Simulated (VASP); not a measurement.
## Fe: single point with PBE+D3(BJ)

Crystal: Fe.

```
CELL_PARAMETERS angstrom
-1.44300 1.44300 1.44300
1.44300 -1.44300 1.44300
1.44300 1.44300 -1.44300
ATOMIC_POSITIONS crystal
Fe 0.00000 0.00000 0.00000
```

```json
{
  "Program": "VASP 6.6.1",
  "Task": "single point",
  "Functional": "PBE",
  "Dispersion": "D3(BJ)",
  "Potentials or basis": "VASP PAW PBE potentials, release 64 (Fe)",
  "Cutoff": "600 eV",
  "k mesh": "13 × 13 × 13",
  "Occupations": "gaussian, width 0.1 eV",
  "Spin": "collinear spin, ferromagnetic start",
  "Starting moments": "[0.83] μB",
  "Fixed moment": "0.7 μB"
}
```

| Quantity | Value |
| --- | --- |
| Pressure | -28.7 GPa |
| Net moment | 0.70 μB per cell |
| Site moments | Fe +0.72 μB |
| Valence electrons inside the program's atomic spheres | Fe 7.15 |
| Dispersion energy per atom | -0.337 eV |

It took 28 s on 1 thread of Intel Xeon 8481C (shared host), peak memory 0.16 GiB.

Caveat: the cell stands under tension; the total moment is fixed, so each spin has its own Fermi level and the state may be an excited one.
